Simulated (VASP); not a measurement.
# Cd4Se in VASP: further runs

Cd4Se is run at these levels: PBE; tasks: single point.

All numbers are computed with VASP 6.6.1; they aren't measurements. Logs are shortened: lines on timing, memory, paths and dates and some standing lists are left out, and cuts for length are marked.

**1. The cell of the first run**

The structure is cubic, space group Im-3m (No. 229). The conventional cell has a = 6.565 Å, b = 6.565 Å, c = 6.565 Å, α = 90.00°, β = 90.00°, γ = 90.00°. Cd (site symmetry -3m) has 2 Se at 2.84 Å and 6 Cd at 3.28 Å within 3.7 Å. Within 3.7 Å of Se (site symmetry m-3m) lie 8 Cd at 2.84 Å.

The cell was generated, and may not be a known phase.

**2. Single point, PBE**

File INCAR:

```
SYSTEM = Cd4Se
  ALGO = Normal
  EDIFF = 1E-6
  ENCUT = 500
  GGA = PE
  GGA_COMPAT = .FALSE.
  ISIF = 2
  ISMEAR = 0
  LASPH = .TRUE.
  LCHARG = .FALSE.
  LREAL = .FALSE.
  LWAVE = .FALSE.
  NBANDS = 35
  NELM = 120
  PREC = Accurate
  SIGMA = 0.2
```

File KPOINTS:

```
k-points
0
G
  4 4 4
  0 0 0
```

File POSCAR:

```
Cd4Se
1.0
   -3.2827467278      3.2827467278      3.2827467278
    3.2827467278     -3.2827467278      3.2827467278
    3.2827467278      3.2827467278     -3.2827467278
Cd Se
4 1
Direct
    0.5000000000      0.5000000000      0.5000000000
    0.5000000000      0.0000000000      0.0000000000
    0.0000000000      0.0000000000      0.5000000000
    0.0000000000      0.5000000000      0.0000000000
    0.0000000000      0.0000000000      0.0000000000
```

Potentials or basis: VASP PAW PBE potentials, release 64 (Cd, Se).

Command:

```
$ cat potpaw_PBE.64/Cd/POTCAR potpaw_PBE.64/Se/POTCAR > POTCAR
$ mpirun -np 1 vasp_std > vasp.out
```

OUTCAR:

```text
SYSTEM = Cd4Se
   EDIFF = 1E-6
   ENCUT = 500
   GGA = PE
   ISIF = 2
   ISMEAR = 0
   LASPH = .TRUE.
   LREAL = .FALSE.
   NELM = 120
   PREC = Accurate

 ion  position               nearest neighbor table
   1  0.500  0.500  0.500-   5 2.84   5 2.84   4 3.28   2 3.28   2 3.28   4 3.28   3 3.28   3 3.28

   2  0.500  0.000  0.000-   5 2.84   5 2.84   4 3.28   1 3.28   1 3.28   3 3.28   3 3.28   4 3.28

   3  0.000  0.000  0.500-   5 2.84   5 2.84   4 3.28   1 3.28   2 3.28   4 3.28   2 3.28   1 3.28

   4  0.000  0.500  0.000-   5 2.84   5 2.84   3 3.28   1 3.28   2 3.28   3 3.28   1 3.28   2 3.28

   5  0.000  0.000  0.000-   1 2.84   2 2.84   3 2.84   4 2.84   3 2.84   4 2.84   2 2.84   1 2.84

  LATTYP: Found a body centered cubic cell.
 ALAT       =     6.5654934556

  Lattice vectors:

 A1 = (  -3.2827467278,   3.2827467278,   3.2827467278)
 A2 = (   3.2827467278,  -3.2827467278,   3.2827467278)
 A3 = (   3.2827467278,   3.2827467278,  -3.2827467278)

Analysis of symmetry for initial positions (statically):
=====================================================================
 Subroutine PRICEL returns:
 Original cell was already a primitive cell.

 Routine SETGRP: Setting up the symmetry group for a
 body centered cubic supercell.

 Subroutine GETGRP returns: Found 48 space group operations
 (whereof 48 operations were pure point group operations)
 out of a pool of 48 trial point group operations.

The static configuration has the point symmetry O_h .

Analysis of symmetry for dynamics (positions and initial velocities):
=====================================================================
 Subroutine PRICEL returns:
 Original cell was already a primitive cell.

 Routine SETGRP: Setting up the symmetry group for a
 body centered cubic supercell.

 Subroutine GETGRP returns: Found 48 space group operations
 (whereof 48 operations were pure point group operations)
 out of a pool of 48 trial point group operations.

The dynamic configuration has the point symmetry O_h .

 Subroutine INISYM returns: Found 48 space group operations
 (whereof 48 operations are pure point group operations),
 and found     1 'primitive' translations

----------------------------------------------------------------------------------------

                                     Primitive cell

[... 78 lines left out ...]
   NELM   =    120;   NELMIN=  2; NELMDL= -5     # of ELM steps
   EDIFF  = 0.1E-05   stopping-criterion for ELM
   LREAL  =      F    real-space projection
   EDIFFG = 0.1E-04   stopping-criterion for IOM
   NSW    =      0    number of steps for IOM
   IBRION =     -1    ionic relax: 0-MD 1-quasi-New 2-CG
   NFREE  =      0    steps in history (QN), initial steepest desc. (CG)
   ISIF   =      2    stress and relaxation
   ISYM   =      2    0-nonsym 1-usesym 2-fastsym
   POTIM  = 0.5000    time-step for ionic-motion
   TEBEG  =    0.0;   TEEND  =   0.0 temperature during run
   PSTRESS=    0.0 pullay stress
   NELECT =      54.0000    total number of electrons
   NUPDOWN=      -1.0000    fix difference up-down
   EMIN   =  10.00;   EMAX   =-10.00  energy-range for DOS
   EFERMI =   0.00;   METHOD = LEGACY
   ISMEAR =     0;   SIGMA  =   0.20  broadening in eV -4-tet -1-fermi 0-gaus
   EFERMI_NEDOS =   21; number of points for ismear=-14 and -15
   IALGO  =     38    algorithm
   IMIX   =      4    mixing-type and parameters
     AMIX     =   0.40;   BMIX     =  1.00
     AMIX_MAG =   1.60;   BMIX_MAG =  1.00
  volume/ion in A,a.u.               =      28.30       190.98
  Fermi-wavevector in a.u.,A,eV,Ry     =   1.187450  2.243955 19.184729  1.410038
  Thomas-Fermi vector in A             =   2.323601
   LORBIT       =      0    0 simple, 1 ext, 2 COOP (PROOUT), +10 PAW based schemes
   GGA     = PE    functional components
   LHFCALC =     F    Hartree Fock is set to
   AEXX    =    0.0000 exact exchange contribution
   IVDW    =     0    specifies the selected vdW correction
   LEPSILON=     F    determine dielectric tensor
   LRPA    =     F    only Hartree local field effects (RPA)
 non-spin polarized calculation
 Gauss-broadening in eV      SIGMA  =   0.20
  energy-cutoff  :      500.00
  volume of cell :      141.51
 maximum number of plane-waves:      3612
 NGX is ok and might be reduce to    42

 number of electron      54.0000037 magnetization

 Free energy of the ion-electron system (eV)
  ---------------------------------------------------
  ext. energy  EPLUGINS =         0.00000000
  ---------------------------------------------------
  free energy    TOTEN  =        -5.53770831 eV

  energy without entropy =       -5.46576045  energy(sigma->0) =       -5.50173438

 E-fermi :   1.2385     XC(G=0):  -9.3766

 val. band max:        1.1690770072   @ k =   0.5000   0.5000   0.2500
 cond. band min:       1.3572758678   @ k =   0.0000   0.0000   0.0000
 fundamental gap:      0.1881988606
 Fermi energy:         1.2385452918

 k-point     1 :       0.0000    0.0000    0.0000
  band No.  band energies     occupation
      1     -12.5825      2.00000
      2      -7.4675      2.00000
      3      -7.4675      2.00000
      4      -7.2768      2.00000
      5      -7.2768      2.00000
      6      -7.2141      2.00000
[... 293 lines left out ...]
     34       5.2323      0.00000
     35      10.5043      0.00000

------------------------ aborting loop because EDIFF is reached ----------------------------------------

  FORCE on cell =-STRESS in cart. coord.  units (eV):
  Direction    XX          YY          ZZ          XY          YZ          ZX
  --------------------------------------------------------------------------------------
  -------------------------------------------------------------------------------------
  Total        0.5892874      0.5892874      0.5892874      0.0000000      0.0000000     -0.0000000
  in kB        6.6721477      6.6721477      6.6721477      0.0000000      0.0000000     -0.0000000
  external PRESSURE =       6.6721477 kB  Pullay stress =       0.0000000 kB

 VOLUME and BASIS-vectors are now :
 -----------------------------------------------------------------------------
  energy-cutoff  :      500.00
  volume of cell :      141.51
      direct lattice vectors                 reciprocal lattice vectors
    -3.282746728  3.282746728  3.282746728     0.000000000  0.152311476  0.152311476
     3.282746728 -3.282746728  3.282746728     0.152311476  0.000000000  0.152311476
     3.282746728  3.282746728 -3.282746728     0.152311476  0.152311476  0.000000000

 POSITION                                       TOTAL-FORCE (eV/Angst)
 -----------------------------------------------------------------------------------
      1.64137      1.64137      1.64137        -0.000000      0.000000     -0.000000
     -1.64137      1.64137      1.64137        -0.000000     -0.000000      0.000000
      1.64137      1.64137     -1.64137         0.000000     -0.000000     -0.000000
      1.64137     -1.64137      1.64137        -0.000000      0.000000     -0.000000
      0.00000      0.00000      0.00000         0.000000     -0.000000      0.000000
 -----------------------------------------------------------------------------------
    total drift:                               -0.000000     -0.000000      0.000000

  FREE ENERGIE OF THE ION-ELECTRON SYSTEM (eV)
  ---------------------------------------------------
  free  energy   TOTEN  =        -5.5377083091 eV

  energy  without entropy=       -5.4657604488  energy(sigma->0) =       -5.50173438
```

stdout:

```text
POSCAR found type information on POSCAR CdSe
 POSCAR found :  2 types and       5 ions
 scaLAPACK will be used
 LDA part: xc-table for (Slater+PW92), standard interpolation
 POSCAR, INCAR and KPOINTS ok, starting setup
 FFT: planning ... GRIDC
 FFT: planning ... GRID_SOFT
 FFT: planning ... GRID
 WAVECAR not read
 entering main loop
```

Wall time 55 s (1 thread of Intel Xeon 8481C, shared host); peak memory 0.26 GiB.

Results:

```
Free energy            : -5.5377 eV
Pressure               : 0.7 GPa
Band gap on the k mesh : zero (bands 27 and 28 overlap by 2.00 eV)
```

**3. Single point, PBE**

This run uses another cell than the first one, of 28.94 Å³/atom.

File INCAR:

```
SYSTEM = Cd4Se
ALGO = Normal ; EDIFF = 1E-6
ENCUT = 500 ; GGA = PE
GGA_COMPAT = .False. ; ISIF = 2
ISMEAR = 0 ; LASPH = .True.
LCHARG = .True. ; LELF = .True.
LREAL = .False. ; LVHAR = .True.
LWAVE = .False. ; NBANDS = 35
NELM = 120 ; PREC = Accurate
SIGMA = 0.2
```

File KPOINTS:

```
k-points
0
Gamma
  4 4 4
  0 0 0
```

File POSCAR:

```
Cd4Se
1.0
   -3.3073535243      3.3073535243      3.3073535243
    3.3073535243     -3.3073535243      3.3073535243
    3.3073535243      3.3073535243     -3.3073535243
Cd Se
4 1
Direct
    0.4990574837      0.4990574837      0.4990574837
    0.5009425163      0.0000000000      0.0000000000
    0.0000000000      0.0000000000      0.5009425163
    0.0000000000      0.5009425163      0.0000000000
    0.0000000000      0.0000000000      0.0000000000
```

Potentials or basis: VASP PAW PBE potentials, release 64 (Cd, Se).

Command:

```
$ cat potpaw_PBE.64/Cd/POTCAR potpaw_PBE.64/Se/POTCAR > POTCAR
$ mpirun -np 1 vasp_std > vasp.out
```

Run time: 82 s. Hardware: 1 thread of Intel Xeon 8481C, shared host; peak memory 0.25 GiB.

It converged, with:

* Free energy: -5.5446 eV
* Pressure: 0.0 GPa
* Largest force: 0.014 eV/Å
* Band gap on the k mesh: zero (bands 27 and 28 overlap by 1.93 eV)

Forces on the atoms (eV/Å):
```
Cd   0.008  0.008  0.008
Cd   0.008 -0.008 -0.008
Cd  -0.008 -0.008  0.008
Cd  -0.008  0.008 -0.008
Se   0.000  0.000  0.000
```

Levels at points of the mesh, in eV from the Fermi level:
```
           k point  band 25  band 26  band 27  band 28  band 29  band 30
(0.00, 0.00, 0.00)    -3.86     0.06     0.06     0.06     1.44     1.44
(0.50, 0.00, 0.00)    -2.87    -1.32     0.66     1.67     1.84     2.30
(0.50, 0.50, 0.50)    -1.11    -1.11     1.47     1.47     1.47     2.57
```

The gap in the log of VASP goes by the Fermi energy; the results here count the filled bands.